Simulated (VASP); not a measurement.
# SiW8C8 in VASP: single point with PBE+D3(BJ)

Aim: the single point of SiW8C8 with PBE+D3(BJ).

Everything below comes from runs of VASP 6.6.1. Logs are shortened: lines on timing, memory, paths and dates and some standing lists are left out, and cuts for length are marked.

## Step 1: The cell of the first run

The cell holds a slab with vacuum, 17 atoms: a = 5.698 Å, b = 5.698 Å, c = 15.196 Å, α = 90.00°, β = 90.00°, γ = 120.00°.

## Step 2: Single point, PBE+D3(BJ)

Contents of INCAR:

```
PREC = Accurate
ENCUT = 520
EDIFF = 1E-6
ISMEAR = -1
SIGMA = 0.1
LREAL = Auto
LASPH = True
NELM = 100
ALGO = Normal
ISIF = 2
LWAVE = False
LCHARG = True
GGA = PE
IVDW = 12
LELF = True
LVHAR = True
NBANDS = 88
```

Contents of KPOINTS:

```
Automatic mesh
0
Gamma
  4 4 1
```

Contents of POSCAR:

```
SiW8C8
1.0
    5.6981000000      0.0000000000      0.0000000000
   -2.8490500000      4.9346990000      0.0000000000
    0.0000000000      0.0000000000     15.1955600000
W C Si
8 8 1
Direct
    0.0000000000      0.0000000000      0.0658086968
    0.0011134636     -0.0037526098      0.2563898928
    0.0000000507      0.5000001013      0.0658086968
    0.0014388205      0.4985519887      0.2486511850
    0.5000000000      0.0000000000      0.0658086968
    0.5027513528     -0.0027260021      0.2565869899
    0.5000000507      0.5000001013      0.0658086968
    0.5038008168      0.4989197923      0.2563687682
    0.3340442295      0.1659951296      0.1549419699
    0.3335996116      0.1660423463      0.3321678833
    0.3366773957      0.6676490299      0.1536184254
    0.3247660582      0.6618513105      0.3374650885
    0.8323792078      0.1633688296      0.1535986170
    0.8380444559      0.1751703599      0.3374748940
    0.8332504365      0.6667539398      0.1536780481
    0.8444553395      0.6553173760      0.3365483075
    0.0441527384      0.4557820041      0.4141559771
```

Potentials or basis: VASP PAW PBE potentials, release 64 (W_sv, C, Si).

The run is started by

```console
cat potpaw_PBE.64/W_sv/POTCAR potpaw_PBE.64/C/POTCAR potpaw_PBE.64/Si/POTCAR > POTCAR
mpirun -np 1 vasp_std > vasp.out
```

OUTCAR:

```text
PREC = Accurate
   ENCUT = 520
   EDIFF = 1E-6
   ISMEAR = -1
   LREAL = Auto
   LASPH = True
   NELM = 100
   ISIF = 2
   GGA = PE
   IVDW = 12
 IVDW          = 12

 ion  position               nearest neighbor table
   1  0.000  0.000  0.066-  13 2.11  15 2.12   9 2.13   7 2.85   3 2.85   5 2.85   5 2.85   3 2.85
                             7 2.85   2 2.90
   2  0.001  0.996  0.256-  10 2.00  16 2.08  14 2.09   9 2.25  15 2.25  13 2.28   8 2.83   4 2.84
                             6 2.84   6 2.86   4 2.86   8 2.86   1 2.90
   3  0.000  0.500  0.066-  15 2.12  13 2.13  11 2.13   4 2.78   5 2.85   1 2.85   7 2.85   7 2.85
                             1 2.85   5 2.85
   4  0.001  0.499  0.249-  16 2.04  12 2.09  14 2.09  13 2.20  11 2.20  15 2.20  17 2.55   3 2.78
                             8 2.84   2 2.84   6 2.85   6 2.85   2 2.86   8 2.86
   5  0.500  0.000  0.066-  13 2.11  11 2.11   9 2.13   3 2.85   7 2.85   1 2.85   1 2.85   7 2.85
                             3 2.85   6 2.90
   6  0.503  0.997  0.257-  10 2.02  14 2.06  12 2.06  11 2.26  13 2.26   9 2.27   2 2.84   8 2.84
                             4 2.85   4 2.85   8 2.86   2 2.86   5 2.90
   7  0.500  0.500  0.066-  11 2.11  15 2.12   9 2.13   1 2.85   5 2.85   3 2.85   3 2.85   5 2.85
                             1 2.85   8 2.90
   8  0.504  0.499  0.256-  10 2.01  16 2.08  12 2.09   9 2.25  15 2.25  11 2.28   2 2.83   4 2.84
                             6 2.84   6 2.86   4 2.86   2 2.86   7 2.90
   9  0.334  0.166  0.155-   5 2.13   7 2.13   1 2.13   8 2.25   2 2.25   6 2.27
  10  0.334  0.166  0.332-   2 2.00   8 2.01   6 2.02
  11  0.337  0.668  0.154-   7 2.11   5 2.11   3 2.13   4 2.20   6 2.26   8 2.28
  12  0.325  0.662  0.337-  17 1.85   6 2.06   4 2.09   8 2.09
  13  0.832  0.163  0.154-   1 2.11   5 2.11   3 2.13   4 2.20   6 2.26   2 2.28
  14  0.838  0.175  0.337-  17 1.85   6 2.06   2 2.09   4 2.09
  15  0.833  0.667  0.154-   1 2.12   7 2.12   3 2.12   4 2.20   8 2.25   2 2.25
  16  0.844  0.655  0.337-   4 2.04   8 2.08   2 2.08  17 2.30
  17  0.044  0.456  0.414-  14 1.85  12 1.85  16 2.30   4 2.55

  LATTYP: Found a hexagonal cell.
 ALAT       =     5.6981000000
 C/A-ratio  =     2.6667766448

  Lattice vectors:

 A1 = (   5.6981000000,   0.0000000000,   0.0000000000)
 A2 = (  -2.8490500000,   4.9346990000,   0.0000000000)
 A3 = (   0.0000000000,   0.0000000000,  15.1955600000)

Analysis of symmetry for initial positions (statically):
=====================================================================
 Subroutine PRICEL returns:
 Original cell was already a primitive cell.

 Routine SETGRP: Setting up the symmetry group for a
 hexagonal supercell.

 Subroutine GETGRP returns: Found  1 space group operations
 (whereof  1 operations were pure point group operations)
 out of a pool of 24 trial point group operations.

The static configuration has the point symmetry C_1 .

Analysis of symmetry for dynamics (positions and initial velocities):
=====================================================================
 Subroutine PRICEL returns:
 Original cell was already a primitive cell.

 Routine SETGRP: Setting up the symmetry group for a
 hexagonal supercell.

 Subroutine GETGRP returns: Found  1 space group operations
 (whereof  1 operations were pure point group operations)
 out of a pool of 24 trial point group operations.

The dynamic configuration has the point symmetry C_1 .

 Subroutine INISYM returns: Found  1 space group operations
 (whereof  1 operations are pure point group operations),
 and found     1 'primitive' translations

----------------------------------------------------------------------------------------

                                     Primitive cell

  volume of cell :     427.2750

  direct lattice vectors                    reciprocal lattice vectors
     5.698100000  0.000000000  0.000000000     0.175497096  0.101323303  0.000000000
    -2.849050000  4.934699000  0.000000000     0.000000000  0.202646605  0.000000000
     0.000000000  0.000000000 15.195560000     0.000000000  0.000000000  0.065808697

  length of vectors
     5.698100000  5.698099694 15.195560000     0.202646594  0.202646605  0.065808697

  position of ions in fractional coordinates (direct lattice)
     0.000000000  0.000000000  0.065808697
     0.001113464  0.996247390  0.256389893
     0.000000051  0.500000101  0.065808697
     0.001438820  0.498551989  0.248651185
     0.500000000  0.000000000  0.065808697
     0.502751353  0.997273998  0.256586990
[... 9 lines left out ...]
     0.844455340  0.655317376  0.336548308
     0.044152738  0.455782004  0.414155977

  ion indices of the primitive-cell ions
   primitive index   ion index
                 1           1
                 2           2
                 3           3
                 4           4
                 5           5
                 6           6
[... 9 lines left out ...]
                16          16
                17          17

----------------------------------------------------------------------------------------

 KPOINTS: Automatic mesh

Automatic generation of k-mesh.
 Grid dimensions read from file:
 generate k-points for:    4    4    1

 Generating k-lattice:

  Cartesian coordinates                     Fractional coordinates (reciprocal lattice)
     0.043874274  0.025330826  0.000000000     0.250000000 -0.000000000  0.000000000
     0.000000000  0.050661651  0.000000000     0.000000000  0.250000000  0.000000000
     0.000000000  0.000000000  0.065808697     0.000000000  0.000000000  1.000000000

  Length of vectors
     0.050661649  0.050661651  0.065808697

  Shift w.r.t. Gamma in fractional coordinates (k-lattice)
     0.000000000  0.000000000  0.000000000

 Subroutine IBZKPT returns following result:
 ===========================================

 Found     10 irreducible k-points:

 Following reciprocal coordinates:
            Coordinates               Weight
  0.000000  0.000000  0.000000      1.000000
  0.250000 -0.000000  0.000000      2.000000
  0.000000  0.250000  0.000000      2.000000
 -0.250000  0.250000  0.000000      2.000000
  0.500000 -0.000000  0.000000      1.000000
  0.000000  0.500000  0.000000      1.000000
  0.500000  0.500000  0.000000      1.000000
  0.250000  0.250000  0.000000      2.000000
 -0.250000  0.500000  0.000000      2.000000
  0.500000  0.250000  0.000000      2.000000
   k-points           NKPTS =     10   k-points in BZ     NKDIM =     10   number of bands    NBANDS=     88
   number of dos      NEDOS =    301   number of ions     NIONS =     17
   total plane-waves  NPLWV = 211680
   dimension x,y,z NGX =    42 NGY =   42 NGZ =  120
   dimension x,y,z NGXF=    84 NGYF=   84 NGZF=  240
   ions per type =               8   8   1
   NGX,Y,Z   is equivalent  to a cutoff of  12.25, 12.25, 13.13 a.u.
   NGXF,Y,Z  is equivalent  to a cutoff of  24.51, 24.51, 26.26 a.u.
 SYSTEM =  unknown system
   PREC   = accura    normal or accurate (medium, high low for compatibility)
   ISTART =      0    job   : 0-new  1-cont  2-samecut
   ICHARG =      2    charge: 1-file 2-atom 10-const
   ISPIN  =      1    spin polarized calculation?
   LNONCOLLINEAR =      F non collinear calculations
   LSORBIT =      F    spin-orbit coupling
   LASPH  =      T    aspherical Exc in radial PAW
   ENCUT  =  520.0 eV  38.22 Ry    6.18 a.u.  10.59 10.59 28.25*2*pi/ulx,y,z
   NELM   =    100;   NELMIN=  2; NELMDL= -5     # of ELM steps
   EDIFF  = 0.1E-05   stopping-criterion for ELM
   LREAL  =      T    real-space projection
   EDIFFG = 0.1E-04   stopping-criterion for IOM
   NSW    =      0    number of steps for IOM
   IBRION =     -1    ionic relax: 0-MD 1-quasi-New 2-CG
   NFREE  =      0    steps in history (QN), initial steepest desc. (CG)
   ISIF   =      2    stress and relaxation
   ISYM   =      2    0-nonsym 1-usesym 2-fastsym
   POTIM  = 0.5000    time-step for ionic-motion
   TEBEG  =    0.0;   TEEND  =   0.0 temperature during run
   PSTRESS=    0.0 pullay stress
   NELECT =     148.0000    total number of electrons
   NUPDOWN=      -1.0000    fix difference up-down
   EMIN   =  10.00;   EMAX   =-10.00  energy-range for DOS
   EFERMI =   0.00;   METHOD = LEGACY
   ISMEAR =    -1;   SIGMA  =   0.10  broadening in eV -4-tet -1-fermi 0-gaus
   EFERMI_NEDOS =   21; number of points for ismear=-14 and -15
   IALGO  =     38    algorithm
   IMIX   =      4    mixing-type and parameters
     AMIX     =   0.40;   BMIX     =  1.00
     AMIX_MAG =   1.60;   BMIX_MAG =  1.00
  volume/ion in A,a.u.               =      25.13       169.61
  Fermi-wavevector in a.u.,A,eV,Ry     =   1.149722  2.172660 17.985013  1.321861
  Thomas-Fermi vector in A             =   2.286390
   LORBIT       =      0    0 simple, 1 ext, 2 COOP (PROOUT), +10 PAW based schemes
   GGA     = PE    functional components
   LHFCALC =     F    Hartree Fock is set to
   AEXX    =    0.0000 exact exchange contribution
   IVDW    =    12    specifies the selected vdW correction
   LEPSILON=     F    determine dielectric tensor
   LRPA    =     F    only Hartree local field effects (RPA)
 non-spin polarized calculation
  energy-cutoff  :      520.00
  volume of cell :      427.27
 maximum number of plane-waves:     11565
   NGX = 21   NGY = 21   NGZ = 57

 number of electron     148.0000012 magnetization

 Free energy of the ion-electron system (eV)
  ---------------------------------------------------
  ext. energy  EPLUGINS =         0.00000000
  ---------------------------------------------------
  free energy    TOTEN  =      -169.38961760 eV

  energy without entropy =     -169.16399603  energy(sigma->0) =     -169.27680682

 E-fermi :   1.5611     XC(G=0):  -7.0440

 val. band max:        1.4736508575   @ k =   0.5000   0.2500   0.0000
 cond. band min:       1.5675173826   @ k =   0.2500  -0.0000   0.0000
 fundamental gap:      0.0938665250
 Fermi energy:         1.5610823160

 k-point     1 :       0.0000    0.0000    0.0000
  band No.  band energies     occupation
      1     -72.2212      2.00000
      2     -72.1533      2.00000
      3     -72.1523      2.00000
      4     -72.1341      2.00000
      5     -72.0890      2.00000
      6     -72.0160      2.00000
[... 879 lines left out ...]
     85       4.1709      0.00000
     86       4.7115      0.00000
 [bands above 86 left out]

------------------------ aborting loop because EDIFF is reached ----------------------------------------

 Edisp (eV)   -5.15322

 E8    (eV) :    -2.4323

  FORCE on cell =-STRESS in cart. coord.  units (eV):
  Direction    XX          YY          ZZ          XY          YZ          ZX
  --------------------------------------------------------------------------------------
  -------------------------------------------------------------------------------------
  Total      13.12846    13.12183     1.09502     0.02779     1.91761    -3.30031
  in kB      49.22853    49.20368     4.10607     0.10419     7.19059   -12.37535
  external pressure =       34.18 kB  Pullay stress =        0.00 kB

 VOLUME and BASIS-vectors are now :
 -----------------------------------------------------------------------------
  energy-cutoff  :      520.00
  volume of cell :      427.27
      direct lattice vectors                 reciprocal lattice vectors
     5.698100000  0.000000000  0.000000000     0.175497096  0.101323303  0.000000000
    -2.849050000  4.934699000  0.000000000     0.000000000  0.202646605  0.000000000
     0.000000000  0.000000000 15.195560000     0.000000000  0.000000000  0.065808697

 POSITION                                       TOTAL-FORCE (eV/Angst)
 -----------------------------------------------------------------------------------
      0.00000      0.00000      1.00000         0.095490      0.032533      0.116215
     -2.83201      4.91618      3.89599         0.054989     -0.095522      0.032368
     -1.42452      2.46735      1.00000         0.107371     -0.060447     -0.749444
     -1.41220      2.46020      3.77839         0.102288     -0.060900     -0.137593
      2.84905      0.00000      1.00000        -0.004757      0.002192      0.172808
      0.02344      4.92125      3.89898         0.097906     -0.058469     -0.004281
[... 9 lines left out ...]
      2.94476      3.23379      5.11404         0.350149     -0.198033      0.408220
     -1.04696      2.24915      6.29333        -1.471199      0.849114     -0.112023
 -----------------------------------------------------------------------------------
    total drift:                               -0.003268      0.005448      0.009461

  FREE ENERGIE OF THE ION-ELECTRON SYSTEM (eV)
  ---------------------------------------------------
  free  energy   TOTEN  =      -174.5428353448 eV

  energy  without entropy=     -174.3172137692  energy(sigma->0) =     -174.43002456
```

Run time: 35 min. Hardware: 1 thread of Intel Xeon 8259CL, shared host; peak memory 0.61 GiB.

What came out:

```
Free energy                : -174.5428 eV
Largest force              : 1.702 eV/Å
Band gap on the k mesh     : zero (bands 74 and 75 overlap by 0.92 eV)
Dispersion energy per atom : -0.303 eV
```

Forces on the atoms (eV/Å):
```
W    0.095  0.033  0.116
W    0.055 -0.096  0.032
W    0.107 -0.060 -0.749
W    0.102 -0.061 -0.138
W   -0.005  0.002  0.173
W    0.098 -0.058 -0.004
W    0.019 -0.098  0.115
W    0.105 -0.011  0.039
C    0.011 -0.007  0.027
C    0.121 -0.057 -0.004
C    0.046 -0.004 -0.010
C    0.123 -0.170  0.057
C    0.027 -0.040 -0.006
C    0.208 -0.019  0.056
C    0.008 -0.004  0.000
C    0.350 -0.198  0.408
Si  -1.471  0.849 -0.112
```

Caveat: there is no dipole correction, which matters where the two faces differ; spin-orbit coupling is left out, which moves the levels of the heavy elements.

The gap in the log of VASP goes by the Fermi energy; the results here count the filled bands.